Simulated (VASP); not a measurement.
# Ga2Cu (P4/mmm) in VASP: elastic constants with LDA

Aim: the elastic constants of Ga2Cu with LDA.

Program: VASP 6.6.1. These are calculated values, not measurements. Logs are shortened: lines on timing, memory, paths and dates and some standing lists are left out, and cuts for length are marked.

## (1) The cell of the first run

It takes space group P4/mmm (No. 123, tetragonal). The conventional cell has a = 2.772 Å, b = 2.772 Å, c = 5.668 Å, α = 90.00°, β = 90.00°, γ = 90.00°. Within 3.3 Å of Ga (site symmetry 4mm) lie 6 Ga at 2.46 to 3.21 Å and 4 Cu at 2.53 Å. Within 3.3 Å of Cu (site symmetry 4/mmm) lie 8 Ga at 2.53 Å and 4 Cu at 2.77 Å.

## (2) Elastic constants, LDA

Contents of INCAR:

```
SYSTEM = Ga2Cu
ALGO     = Fast           ! electronic algorithm
EDIFF    = 1E-8           ! SCF threshold, eV
ENCUT    = 600            ! plane-wave cutoff, eV
GGA      = CA             ! functional
IBRION   = 6              ! ionic algorithm
ISIF     = 3              ! what is computed and relaxed
ISMEAR   = -1             ! smearing method
KPAR     = 4            
LASPH    = .TRUE.         ! aspherical terms in the spheres
LCHARG   = .TRUE.         ! write CHGCAR
LREAL    = .FALSE.        ! projectors in reciprocal space
LWAVE    = .FALSE.        ! write WAVECAR
NELM     = 60             ! most SCF steps
NFREE    = 2            
NSW      = 1              ! ionic steps
POTIM    = 0.015          ! step
PREC     = Accurate       ! precision mode
SIGMA    = 0.15           ! smearing width, eV
```

Contents of KPOINTS:

```
k-points
0
G
  16 16 8
  0 0 0
```

Contents of POSCAR:

```
Ga2Cu
1.0
    2.7721586920      0.0000000000      0.0000000000
    0.0000000000      2.7721586920      0.0000000000
    0.0000000000      0.0000000000      5.6679133980
Ga Cu
2 1
Direct
    0.5000000000      0.5000000000      0.2831728104
    0.5000000000      0.5000000000      0.7168271896
    0.0000000000      0.0000000000      0.0000000000
```

Potentials or basis: VASP PAW LDA potentials, release 64 (Ga_d, Cu).

Launch:

```
> cat potpaw_LDA.64/Ga_d/POTCAR potpaw_LDA.64/Cu/POTCAR > POTCAR
> mpirun -np 4 vasp_std > vasp.out
```

OUTCAR:

```text
SYSTEM = Ga2Cu
   EDIFF = 1E-8
   ENCUT = 600
   GGA = CA
   IBRION = 6
   ISIF = 3
   ISMEAR = -1
   LASPH = .TRUE.
   LREAL = .FALSE.
   NELM = 60
   NFREE = 2
   NSW = 1
   POTIM = 0.015
   PREC = Accurate

 ion  position               nearest neighbor table
   1  0.500  0.500  0.283-   2 2.46   3 2.53   3 2.53   3 2.53   3 2.53
   2  0.500  0.500  0.717-   1 2.46   3 2.53   3 2.53   3 2.53   3 2.53
   3  0.000  0.000  0.000-   1 2.53   2 2.53   1 2.53   2 2.53   1 2.53   2 2.53   1 2.53   2 2.53

  LATTYP: Found a simple tetragonal cell.
 ALAT       =     2.7721586920
 C/A-ratio  =     2.0445847542

  Lattice vectors:

 A1 = (   2.7721586920,   0.0000000000,   0.0000000000)
 A2 = (   0.0000000000,   2.7721586920,   0.0000000000)
 A3 = (   0.0000000000,   0.0000000000,   5.6679133980)

Analysis of symmetry for initial positions (statically):
=====================================================================
 Subroutine PRICEL returns:
 Original cell was already a primitive cell.

 Routine SETGRP: Setting up the symmetry group for a
 simple tetragonal supercell.

 Subroutine GETGRP returns: Found 16 space group operations
 (whereof 16 operations were pure point group operations)
 out of a pool of 16 trial point group operations.

The static configuration has the point symmetry D_4h.

Analysis of symmetry for dynamics (positions and initial velocities):
=====================================================================
 Subroutine PRICEL returns:
 Original cell was already a primitive cell.

 Routine SETGRP: Setting up the symmetry group for a
 simple tetragonal supercell.

 Subroutine GETGRP returns: Found 16 space group operations
 (whereof 16 operations were pure point group operations)
 out of a pool of 16 trial point group operations.

The dynamic configuration has the point symmetry D_4h.

 Subroutine INISYM returns: Found 16 space group operations
 (whereof 16 operations are pure point group operations),
 and found     1 'primitive' translations

----------------------------------------------------------------------------------------

                                     Primitive cell

  volume of cell :      43.5571

  direct lattice vectors                    reciprocal lattice vectors
     2.772158692  0.000000000  0.000000000     0.360729710  0.000000000  0.000000000
     0.000000000  2.772158692  0.000000000     0.000000000  0.360729710  0.000000000
     0.000000000  0.000000000  5.667913398     0.000000000  0.000000000  0.176431771

  length of vectors
     2.772158692  2.772158692  5.667913398     0.360729710  0.360729710  0.176431771

  position of ions in fractional coordinates (direct lattice)
     0.500000000  0.500000000  0.283172810
     0.500000000  0.500000000  0.716827190
     0.000000000  0.000000000  0.000000000

  ion indices of the primitive-cell ions
   primitive index   ion index
                 1           1
                 2           2
                 3           3

----------------------------------------------------------------------------------------

[... 110 lines left out ...]

 number of electron      36.9999996 magnetization

 Free energy of the ion-electron system (eV)
  ---------------------------------------------------
  ext. energy  EPLUGINS =         0.00000000
  ---------------------------------------------------
  free energy    TOTEN  =       -12.25552399 eV

  energy without entropy =      -12.19799497  energy(sigma->0) =      -12.22675948

------------------------ aborting loop because EDIFF is reached ----------------------------------------

  FORCE on cell =-STRESS in cart. coord.  units (eV):
  Direction    XX          YY          ZZ          XY          YZ          ZX
  --------------------------------------------------------------------------------------
  -------------------------------------------------------------------------------------
  Total        0.0948170      0.0948170      0.1766305      0.0000000      0.0000000      0.0000000
  in kB        3.4876868      3.4876868      6.4970615      0.0000000      0.0000000      0.0000000
  external PRESSURE =       4.4908117 kB  Pullay stress =       0.0000000 kB
[... 92 lines left out ...]
  FREE ENERGIE OF THE ION-ELECTRON SYSTEM (eV)
  ---------------------------------------------------
  free  energy   TOTEN  =       -12.2491086091 eV

  energy  without entropy=      -12.1927547928  energy(sigma->0) =      -12.22093170

[... ionic steps 4 to 18 ...]

--------------------------------------- Ionic step       19  -------------------------------------------

 number of electron      36.9999992 magnetization

------------------------ aborting loop because EDIFF is reached ----------------------------------------
[... 69 lines left out ...]
--------------------------------------- Ionic step       21  -------------------------------------------

 number of electron      37.0000000 magnetization

 Free energy of the ion-electron system (eV)
  ---------------------------------------------------
  ext. energy  EPLUGINS =         0.00000000
  ---------------------------------------------------
  free energy    TOTEN  =       -12.25481626 eV

  energy without entropy =      -12.19728381  energy(sigma->0) =      -12.22605003

 E-fermi :   7.1784     XC(G=0): -12.3953

 val. band max:        7.1709829566   @ k =   0.5000   0.1250   0.1250
 cond. band min:       7.1909235691   @ k =   0.4375   0.0625   0.1250
 fundamental gap:      0.0199406125
 Fermi energy:         7.1783796571

 k-point     1 :       0.0000    0.0000    0.0000
  band No.  band energies     occupation
      1      -8.2633      2.00000
      2      -8.2346      2.00000
      3      -8.1789      2.00000
      4      -7.9164      2.00000
      5      -7.9164      2.00000
      6      -7.8720      2.00000
[... 589 lines left out ...]
     21       9.5024      0.00000
     22      15.2080      0.00000

 [... further k-points ...]

------------------------ aborting loop because EDIFF is reached ----------------------------------------

  FORCE on cell =-STRESS in cart. coord.  units (eV):
  Direction    XX          YY          ZZ          XY          YZ          ZX
  --------------------------------------------------------------------------------------
  -------------------------------------------------------------------------------------
  Total        0.0973002      0.0973002      0.1790760      0.0000000      0.0000000     -0.0000000
  in kB        3.5790274      3.5790274      6.5870145      0.0000000      0.0000000     -0.0000000
  external PRESSURE =       4.5816898 kB  Pullay stress =       0.0000000 kB
[... 18 lines left out ...]
  FREE ENERGIE OF THE ION-ELECTRON SYSTEM (eV)
  ---------------------------------------------------
  free  energy   TOTEN  =       -12.2548162598 eV

  energy  without entropy=      -12.1972838101  energy(sigma->0) =      -12.22605003

 INTERNAL STRAIN TENSORS FROM STRAINED CELLS
 ============================================

 INTERNAL STRAIN TENSOR FOR ION    1 for displacements in x,y,z  (eV/Angst):
          X           Y           Z          XY          YZ          ZX
  --------------------------------------------------------------------------------
  x     0.00000     0.00000     0.00000    -0.00000     0.00000    -2.46517
  y     0.00000     0.00000     0.00000    -0.00000    -2.48410     0.00000
  z    -5.83229    -5.83259     4.04583     0.00042    -0.00006     0.00001

 INTERNAL STRAIN TENSORS FROM DISPLACED ATOMS
 ============================================

 INTERNAL STRAIN TENSOR FOR ION    1 for displacements in x,y,z  (eV/Angst):
          X           Y           Z          XY          YZ          ZX
  --------------------------------------------------------------------------------
  x     0.00000     0.00000     0.00000     0.00000     0.00000    -2.47695
  y     0.00000    -0.00000     0.00000     0.00000    -2.47695     0.00000
  z    -5.84025    -5.84025     4.01819     0.00000     0.00000     0.00000

 INTERNAL STRAIN TENSOR FOR ION    3 for displacements in x,y,z  (eV/Angst):
          X           Y           Z          XY          YZ          ZX
  --------------------------------------------------------------------------------
  x     0.00000     0.00000     0.00000     0.00000     0.00000     0.00000
  y     0.00000     0.00000     0.00000     0.00000     0.00000     0.00000
  z     0.00000     0.00000     0.00000     0.00000     0.00000     0.00000

 Eigenvectors and eigenvalues of the dynamical matrix
 ----------------------------------------------------

   1 f  =    7.446287 THz    46.786399 2PiTHz  248.381389 cm-1    30.795353 meV
             X         Y         Z           dx          dy          dz
      1.386079  1.386079  1.604999     0.000000    0.000000   -0.707107
      1.386079  1.386079  4.062914     0.000000   -0.000000    0.707107
      0.000000  0.000000  0.000000    -0.000000    0.000000    0.000000
[... 43 lines left out ...]
   9 f/i=    0.007818 THz     0.049123 2PiTHz    0.260784 cm-1     0.032333 meV
             X         Y         Z           dx          dy          dz
      1.386079  1.386079  1.604999    -0.000000    0.000000   -0.585549
      1.386079  1.386079  4.062914    -0.000000    0.000000   -0.585549
      0.000000  0.000000  0.000000    -0.000000    0.000000   -0.560592

--------------------------------------------------------------------------------------------------------

 ELASTIC MODULI CONTR FROM IONIC RELAXATION (kBar)
 Direction    XX          YY          ZZ          XY          YZ          ZX
 --------------------------------------------------------------------------------
 XX        -158.6319   -158.6319    109.1413      0.0000      0.0000      0.0000
 YY        -158.6319   -158.6319    109.1413      0.0000      0.0000      0.0000
 ZZ         109.1413    109.1413    -75.0910      0.0000     -0.0000     -0.0000
 XY           0.0000      0.0000      0.0000      0.0000      0.0000      0.0000
 YZ           0.0000      0.0000     -0.0000      0.0000   -303.0768     -0.0000
 ZX           0.0000      0.0000     -0.0000      0.0000     -0.0000   -303.0760
 --------------------------------------------------------------------------------

 TOTAL ELASTIC MODULI (kBar)
 Direction    XX          YY          ZZ          XY          YZ          ZX
 --------------------------------------------------------------------------------
 XX        1403.8719    791.8099    731.7704      0.0000      0.0000      0.0000
 YY         791.8099   1403.8719    731.7704      0.0000      0.0000      0.0000
 ZZ         731.7704    731.7704   2235.0163      0.0000     -0.0000     -0.0000
 XY           0.0000      0.0000      0.0000    565.9757      0.0000      0.0000
 YZ           0.0000      0.0000     -0.0000      0.0000    415.3650     -0.0000
 ZX           0.0000      0.0000     -0.0000      0.0000     -0.0000    415.3660
 --------------------------------------------------------------------------------
```

Run time: 58 min. Hardware: 4 MPI ranks of Intel Xeon Platinum 8259CL at 2.50GHz (Skylake/Cascade Lake), shared host; peak memory 1.2 GiB.

What came out:

| Item | Value |
| --- | --- |
| Voigt bulk modulus | 106 GPa |
| Highest phonon frequency at Γ | 248 cm⁻¹ |

Phonon frequencies in cm⁻¹ (negative: imaginary):
```csv
q point,frequencies
"(0.000, 0.000, 0.000)",0 0 0 76 76 155 155 199 248
```

Elastic tensor in Voigt notation (GPa, in the Cartesian axes of the cell as first typed):
```
140  79  73   0   0   0
 79 140  73   0   0   0
 73  73 224   0   0   0
  0   0   0  42   0   0
  0   0   0   0  42   0
  0   0   0   0   0  57
```

Clamped-ion elastic tensor (GPa):
```
156  95  62   0   0   0
 95 156  62   0   0   0
 62  62 231   0   0   0
  0   0   0  72   0   0
  0   0   0   0  72   0
  0   0   0   0   0  57
```
